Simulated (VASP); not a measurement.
# Si (Fmmm) in VASP: notebook

Si is run at these levels: r2SCAN; tasks: single point.

Everything below comes from runs of VASP 6.6.1. Logs are shortened: lines on timing, memory, paths and dates and some standing lists are left out, and cuts for length are marked.

## Step 1: The cell of the first run

Symmetry: Fmmm, No. 69, orthorhombic system. Conventional cell: a = 3.844 Å, b = 9.411 Å, c = 9.411 Å, α = 90.00°, β = 90.00°, γ = 90.00°. Si (site symmetry mm2) has 5 Si at 2.38 to 3.15 Å within 3.2 Å. Si (site symmetry m2m) has 4 Si at 2.23 to 2.38 Å within 2.9 Å.

## Step 2: Single point, r2SCAN (atoms displaced along a vibrational mode)

Contents of POSCAR:

```
Si
1.0
   -3.3273296544      3.3273296544      1.9218805215
    3.3273296544     -3.3273296544      1.9218805215
    3.3273296544      3.3273296544     -1.9218805215
Si
4
Direct
    0.1675961728      0.1675961728      0.3351923455
    0.8324038272      0.8324038272      0.6648076545
    0.1899102263      0.8100897737      0.0000000000
    0.8100897737      0.1899102263      0.0000000000
```

Contents of INCAR.step1:

```
SYSTEM = Si
PREC = Accurate
ENCUT = 520
ISMEAR = 0
SIGMA = 0.05
LREAL = .False.
LASPH = .True.
NELM = 100
NBANDS = 16
GGA = PE
ALGO = Normal
EDIFF = 1E-4
LWAVE = .True.
LCHARG = .False.
```

Contents of INCAR.step2:

```
SYSTEM = Si
PREC = Accurate
ENCUT = 520
EDIFF = 1E-7
ISMEAR = 0
SIGMA = 0.05
LREAL = .False.
LASPH = .True.
NELM = 100
ALGO = Normal
ISIF = 2
LWAVE = .False.
LCHARG = .True.
METAGGA = R2SCAN
LMIXTAU = .True.
LELF = .True.
LVHAR = .True.
NBANDS = 16
ISTART = 1
```

Contents of KPOINTS:

```
regular mesh
0
Gamma
  10 10 10
  0 0 0
```

Potentials or basis: VASP PAW PBE potentials, release 64 (Si).

Started as:

```
> cat potpaw_PBE.64/Si/POTCAR > POTCAR
> cp INCAR.step1 INCAR
> mpirun -np 1 vasp_std > vasp.out
> cp INCAR.step2 INCAR
> mpirun -np 1 vasp_std > vasp.out
```

OUTCAR:

```text
SYSTEM = Si
   PREC = Accurate
   ENCUT = 520
   EDIFF = 1E-7
   ISMEAR = 0
   LREAL = .False.
   LASPH = .True.
   NELM = 100
   ISIF = 2
   METAGGA = R2SCAN
   ISTART = 1

 ion  position               nearest neighbor table
   1  0.168  0.168  0.335-   3 2.38   4 2.38   2 2.47   2 2.47
   2  0.832  0.832  0.665-   3 2.38   4 2.38   1 2.47   1 2.47
   3  0.190  0.810  0.000-   4 2.23   4 2.23   2 2.38   1 2.38
   4  0.810  0.190  0.000-   3 2.23   3 2.23   2 2.38   1 2.38

  LATTYP: Found a body centered tetragonal cell.
 ALAT       =     6.6546593088
 C/A-ratio  =     0.5776044820

  Lattice vectors:

 A1 = (  -3.3273296544,   3.3273296544,   1.9218805215)
 A2 = (   3.3273296544,  -3.3273296544,   1.9218805215)
 A3 = (   3.3273296544,   3.3273296544,  -1.9218805215)

Analysis of symmetry for initial positions (statically):
=====================================================================
 Subroutine PRICEL returns:
 Original cell was already a primitive cell.

 Routine SETGRP: Setting up the symmetry group for a
 body centered tetragonal supercell.

 Subroutine GETGRP returns: Found  8 space group operations
 (whereof  8 operations were pure point group operations)
 out of a pool of 16 trial point group operations.

The static configuration has the point symmetry D_2h.

Analysis of symmetry for dynamics (positions and initial velocities):
=====================================================================
 Subroutine PRICEL returns:
 Original cell was already a primitive cell.

 Routine SETGRP: Setting up the symmetry group for a
 body centered tetragonal supercell.

 Subroutine GETGRP returns: Found  8 space group operations
 (whereof  8 operations were pure point group operations)
 out of a pool of 16 trial point group operations.

The dynamic configuration has the point symmetry D_2h.

 Subroutine INISYM returns: Found  8 space group operations
 (whereof  8 operations are pure point group operations),
 and found     1 'primitive' translations

----------------------------------------------------------------------------------------

                                     Primitive cell

  volume of cell :      85.1095

  direct lattice vectors                    reciprocal lattice vectors
    -3.327329654  3.327329654  1.921880522     0.000000000  0.150270653  0.260161854
     3.327329654 -3.327329654  1.921880522     0.150270653  0.000000000  0.260161854
     3.327329654  3.327329654 -1.921880522     0.150270653  0.150270653  0.000000000

  length of vectors
     5.082899763  5.082899763  5.082899763     0.300442107  0.300442107  0.212514796

  position of ions in fractional coordinates (direct lattice)
     0.167596173  0.167596173  0.335192345
     0.832403827  0.832403827  0.664807655
     0.189910226  0.810089774  0.000000000
     0.810089774  0.189910226  0.000000000

  ion indices of the primitive-cell ions
   primitive index   ion index
                 1           1
                 2           2
                 3           3
                 4           4

----------------------------------------------------------------------------------------

 KPOINTS: regular mesh

Automatic generation of k-mesh.
 Grid dimensions read from file:
 generate k-points for:   10   10   10

 Generating k-lattice:

  Cartesian coordinates                     Fractional coordinates (reciprocal lattice)
     0.000000000  0.015027065  0.026016185     0.100000000  0.000000000  0.000000000
     0.015027065  0.000000000  0.026016185     0.000000000  0.100000000  0.000000000
     0.015027065  0.015027065  0.000000000     0.000000000  0.000000000  0.100000000

  Length of vectors
     0.030044211  0.030044211  0.021251480

  Shift w.r.t. Gamma in fractional coordinates (k-lattice)
     0.000000000  0.000000000  0.000000000

 Subroutine IBZKPT returns following result:
 ===========================================

 Found    171 irreducible k-points:

 Following reciprocal coordinates:
            Coordinates               Weight
  0.000000  0.000000  0.000000      1.000000
  0.100000 -0.000000  0.000000      8.000000
  0.200000 -0.000000  0.000000      8.000000
  0.300000 -0.000000  0.000000      8.000000
  0.400000 -0.000000  0.000000      8.000000
  0.500000  0.000000  0.000000      4.000000
[... 16 lines left out ...]
 -0.100000  0.100000  0.000000      2.000000
  0.000000  0.000000  0.100000      2.000000
 [... further k-points ...]
   k-points           NKPTS =    171   k-points in BZ     NKDIM =    171   number of bands    NBANDS=     16
   number of dos      NEDOS =    301   number of ions     NIONS =      4
   total plane-waves  NPLWV =  64000
   dimension x,y,z NGX =    40 NGY =   40 NGZ =   40
   dimension x,y,z NGXF=    80 NGYF=   80 NGZF=   80
   ions per type =               4
   NGX,Y,Z   is equivalent  to a cutoff of  13.08, 13.08, 13.08 a.u.
   NGXF,Y,Z  is equivalent  to a cutoff of  26.17, 26.17, 26.17 a.u.
 SYSTEM =  Si
   PREC   = accura    normal or accurate (medium, high low for compatibility)
   ISTART =      1    job   : 0-new  1-cont  2-samecut
   ICHARG =      0    charge: 1-file 2-atom 10-const
   ISPIN  =      1    spin polarized calculation?
   LNONCOLLINEAR =      F non collinear calculations
   LSORBIT =      F    spin-orbit coupling
   LASPH  =      T    aspherical Exc in radial PAW
   ENCUT  =  520.0 eV  38.22 Ry    6.18 a.u.   9.45  9.45  9.45*2*pi/ulx,y,z
   NELM   =    100;   NELMIN=  2; NELMDL=  0     # of ELM steps
   EDIFF  = 0.1E-06   stopping-criterion for ELM
   LREAL  =      F    real-space projection
   EDIFFG = 0.1E-05   stopping-criterion for IOM
   NSW    =      0    number of steps for IOM
   IBRION =     -1    ionic relax: 0-MD 1-quasi-New 2-CG
   NFREE  =      0    steps in history (QN), initial steepest desc. (CG)
   ISIF   =      2    stress and relaxation
   ISYM   =      2    0-nonsym 1-usesym 2-fastsym
   POTIM  = 0.5000    time-step for ionic-motion
   TEBEG  =    0.0;   TEEND  =   0.0 temperature during run
   PSTRESS=    0.0 pullay stress
   NELECT =      16.0000    total number of electrons
   NUPDOWN=      -1.0000    fix difference up-down
   EMIN   =  10.00;   EMAX   =-10.00  energy-range for DOS
   EFERMI =   0.00;   METHOD = LEGACY
   ISMEAR =     0;   SIGMA  =   0.05  broadening in eV -4-tet -1-fermi 0-gaus
   EFERMI_NEDOS =   21; number of points for ismear=-14 and -15
   IALGO  =     38    algorithm
   IMIX   =      4    mixing-type and parameters
     AMIX     =   0.40;   BMIX     =  1.00
     AMIX_MAG =   1.60;   BMIX_MAG =  1.00
  volume/ion in A,a.u.               =      21.28       143.59
  Fermi-wavevector in a.u.,A,eV,Ry     =   0.937826  1.772234 11.966557  0.879517
  Thomas-Fermi vector in A             =   2.064976
   LORBIT       =      0    0 simple, 1 ext, 2 COOP (PROOUT), +10 PAW based schemes
   METAGGA = R2SCAN    functional components
   LHFCALC =     F    Hartree Fock is set to
   AEXX    =    0.0000 exact exchange contribution
   IVDW    =     0    specifies the selected vdW correction
   LEPSILON=     F    determine dielectric tensor
   LRPA    =     F    only Hartree local field effects (RPA)
 non-spin polarized calculation
 Gauss-broadening in eV      SIGMA  =   0.05
  energy-cutoff  :      520.00
  volume of cell :       85.11
 maximum number of plane-waves:      2319
 NGX is ok and might be reduce to    40

 number of electron      16.0000000 magnetization

 Free energy of the ion-electron system (eV)
  ---------------------------------------------------
  ext. energy  EPLUGINS =         0.00000000
  ---------------------------------------------------
  free energy    TOTEN  =       -34.24613003 eV

  energy without entropy =      -34.24594892  energy(sigma->0) =      -34.24603947

 E-fermi :   5.7386     XC(G=0):  -9.5372

 val. band max:        5.7059495941   @ k =   0.4000  -0.4000   0.5000
 cond. band min:       5.7725588669   @ k =  -0.1000  -0.2000   0.1000
 fundamental gap:      0.0666092727
 Fermi energy:         5.7385780507

 k-point     1 :       0.0000    0.0000    0.0000
  band No.  band energies     occupation
      1      -7.3519      2.00000
      2      -2.7713      2.00000
      3      -0.5174      2.00000
      4      -0.4034      2.00000
      5       1.4229      2.00000
      6       2.8534      2.00000
[... 8 lines left out ...]
     15      11.0956      0.00000
     16      12.7399      0.00000

 k-point     2 :       0.1000   -0.0000    0.0000
  band No.  band energies     occupation
      1      -7.2362      2.00000
      2      -2.8028      2.00000
      3      -0.6118      2.00000
      4      -0.2875      2.00000
      5       1.5225      2.00000
      6       2.3582      2.00000
[... 8 lines left out ...]
     15      10.6281      0.00000
     16      13.2912      0.00000

 k-point     3 :       0.2000   -0.0000    0.0000
  band No.  band energies     occupation
      1      -6.8949      2.00000
      2      -2.8347      2.00000
      3      -1.0360      2.00000
      4      -0.0517      2.00000
      5       1.6000      2.00000
      6       1.7033      2.00000
[... 8 lines left out ...]
     15      11.1388      0.00000
     16      12.7415      0.00000

 k-point     4 :       0.3000   -0.0000    0.0000
  band No.  band energies     occupation
      1      -6.3514      2.00000
      2      -2.8143      2.00000
      3      -1.7498      2.00000
      4      -0.3283      2.00000
      5       1.2819      2.00000
      6       1.7460      2.00000
[... 8 lines left out ...]
     15      11.6725      0.00000
     16      12.8205      0.00000
[... 324 lines left out ...]
 k-point    22 :      -0.1000    0.0000    0.2000
  band No.  band energies     occupation
      1      -7.1393      2.00000
      2      -3.1171      2.00000
      3      -0.8685      2.00000
      4      -0.0992      2.00000
      5       2.0872      2.00000
      6       2.3335      2.00000
[... 8 lines left out ...]
     15      11.0281      0.00000
     16      13.4332      0.00000

 k-point    23 :      -0.1000    0.1000    0.0000
  band No.  band energies     occupation
      1      -7.2902      2.00000
      2      -3.0791      2.00000
      3      -0.3858      2.00000
      4      -0.3511      2.00000
      5       1.6741      2.00000
      6       2.8090      2.00000
[... 8 lines left out ...]
     15      11.2233      0.00000
     16      12.9525      0.00000

 k-point    24 :       0.0000    0.0000    0.1000
  band No.  band energies     occupation
      1      -7.3025      2.00000
      2      -2.9592      2.00000
      3      -0.4947      2.00000
      4      -0.4770      2.00000
      5       1.7695      2.00000
      6       2.8433      2.00000
[... 8 lines left out ...]
     15      11.2051      0.00000
     16      12.9637      0.00000

 [... further k-points ...]

------------------------ aborting loop because EDIFF is reached ----------------------------------------

  FORCE on cell =-STRESS in cart. coord.  units (eV):
  Direction    XX          YY          ZZ          XY          YZ          ZX
  --------------------------------------------------------------------------------------
  -------------------------------------------------------------------------------------
  Total       -0.3925832     -0.3925832      1.4021838     -1.5098739      0.0000000      0.0000000
  in kB       -7.3903369     -7.3903369     26.3959625    -28.4232173      0.0000000      0.0000000
  external PRESSURE =       3.8717629 kB  Pullay stress =       0.0000000 kB

 VOLUME and BASIS-vectors are now :
 -----------------------------------------------------------------------------
  energy-cutoff  :      520.00
  volume of cell :       85.11
      direct lattice vectors                 reciprocal lattice vectors
    -3.327329654  3.327329654  1.921880522     0.000000000  0.150270653  0.260161854
     3.327329654 -3.327329654  1.921880522     0.150270653  0.000000000  0.260161854
     3.327329654  3.327329654 -1.921880522     0.150270653  0.150270653  0.000000000

 POSITION                                       TOTAL-FORCE (eV/Angst)
 -----------------------------------------------------------------------------------
      1.11530      1.11530      0.00000         1.135535      1.135535     -0.000000
      2.21203      2.21203      1.92188        -1.135535     -1.135535      0.000000
      2.06354     -2.06354      1.92188         1.405966     -1.405966      0.000000
     -2.06354      2.06354      1.92188        -1.405966      1.405966     -0.000000
 -----------------------------------------------------------------------------------
    total drift:                                0.000000      0.000000     -0.000000

  FREE ENERGIE OF THE ION-ELECTRON SYSTEM (eV)
  ---------------------------------------------------
  free  energy   TOTEN  =       -34.2461300313 eV

  energy  without entropy=      -34.2459489180  energy(sigma->0) =      -34.24603947
```

It took 36 min on 1 thread of AMD EPYC 7R13, shared host; peak memory 0.33 GiB.

Results:

```
Free energy            : -34.2461 eV
Pressure               : 0.4 GPa
Largest force          : 1.988 eV/Å
Band gap on the k mesh : zero (bands 8 and 9 overlap by 0.05 eV)
```

Forces in eV/Å, atoms in the order of the input:
```
Si   1.136  1.136  0.000
Si  -1.136 -1.136  0.000
Si   1.406 -1.406  0.000
Si  -1.406  1.406  0.000
```

Stress tensor (GPa, compression positive):
```
-0.74 -2.84  0.00
-2.84 -0.74  0.00
 0.00  0.00  2.64
```

Levels at points of the mesh, in eV from the Fermi level:
```tsv
k point	band 5	band 6	band 7	band 8	band 9	band 10	band 11	band 12
(0.00, 0.00, 0.00)	-4.32	-2.89	-1.06	-0.94	1.03	1.13	1.42	2.02
(0.50, 0.00, 0.00)	-4.80	-4.06	-2.87	-1.83	0.59	2.23	2.94	3.29
(0.50, 0.50, 0.00)	-3.69	-3.27	-2.24	-1.25	0.97	1.65	2.42	3.72
(0.00, 0.00, 0.50)	-3.02	-2.99	-2.42	-1.81	1.15	1.98	2.06	3.98
(0.50, 0.50, 0.50)	-3.74	-0.73	-0.43	0.09	0.10	3.35	3.39	3.74
```

Caveat: the cell differs from its parent crystal (atoms displaced along a vibrational mode); semilocal functionals underestimate gaps, and a narrow one can read as zero; the PAW data sets were made with another functional, which shifts forces and pressure a little.

## Step 3: Single point, r2SCAN (atoms displaced along a vibrational mode)

Contents of POSCAR:

```
Si
1.0
   -3.3273296544      3.3273296544      1.9218805215
    3.3273296544     -3.3273296544      1.9218805215
    3.3273296544      3.3273296544     -1.9218805215
Si
4
Direct
    0.1707838947      0.1707838947      0.3415677894
    0.8292161053      0.8292161053      0.6584322106
    0.1867225044      0.8132774956      0.0000000000
    0.8132774956      0.1867225044      0.0000000000
```

Contents of INCAR.step1:

```
  PREC = Accurate
  ENCUT = 520
  ISMEAR = 0
  SIGMA = 0.05
  LREAL = F
  LASPH = T
  NELM = 100
  NBANDS = 16
  GGA = PE
  ALGO = Normal
  EDIFF = 1E-4
  LWAVE = T
  LCHARG = F
```

Contents of INCAR.step2:

```
  PREC = Accurate
  ENCUT = 520
  EDIFF = 1E-7
  ISMEAR = 0
  SIGMA = 0.05
  LREAL = F
  LASPH = T
  NELM = 100
  ALGO = Normal
  ISIF = 2
  LWAVE = F
  LCHARG = F
  METAGGA = R2SCAN
  LMIXTAU = T
  NBANDS = 16
  ISTART = 1
```

Contents of KPOINTS:

```
Automatic mesh
0
Gamma
  10 10 10
```

Potentials or basis: VASP PAW PBE potentials, release 64 (Si).

Started as:

```
> cat potpaw_PBE.64/Si/POTCAR > POTCAR
> cp INCAR.step1 INCAR
> mpirun -np 1 vasp_std > vasp.out
> cp INCAR.step2 INCAR
> mpirun -np 1 vasp_std > vasp.out
```

It took 38 min on 1 thread of AMD EPYC 7R13, shared host; peak memory 0.32 GiB.

The run converged. Its results:

```yaml
Free_energy: -34.4326 eV
Pressure: 0.1 GPa
Largest_force: 1.403 eV/Å
Band_gap_on_the_k_mesh: 0.13 eV (least direct gap 0.22 eV)
```

Forces in eV/Å, atoms in the order of the input:
```
Si   0.856  0.856  0.000
Si  -0.856 -0.856  0.000
Si   0.992 -0.992  0.000
Si  -0.992  0.992  0.000
```

Stress tensor (GPa, compression positive):
```
-0.46 -2.07  0.00
-2.07 -0.46  0.00
 0.00  0.00  1.26
```

Levels at points of the mesh, in eV from the valence-band top:
```
           k point  band 5  band 6  band 7  band 8  band 9  band 10  band 11  band 12
(0.00, 0.00, 0.00)   -4.26   -2.56   -1.25   -0.90    1.21     1.22     1.65     1.96
(0.50, 0.00, 0.00)   -4.81   -3.97   -2.82   -1.80    0.68     2.32     2.98     3.40
(0.50, 0.50, 0.00)   -3.54   -2.99   -2.21   -1.42    1.19     1.74     2.30     3.87
(0.00, 0.00, 0.50)   -3.06   -2.67   -2.33   -1.93    1.38     1.92     2.03     4.05
(0.50, 0.50, 0.50)   -3.56   -0.58   -0.46    0.00    0.22     3.44     3.45     3.88
```

Caveat: the cell differs from its parent crystal (atoms displaced along a vibrational mode); the PAW data sets were made with another functional, which shifts forces and pressure a little. A k mesh can miss the band edges.

The gap in the log of VASP goes by the Fermi energy; the results here count the filled bands.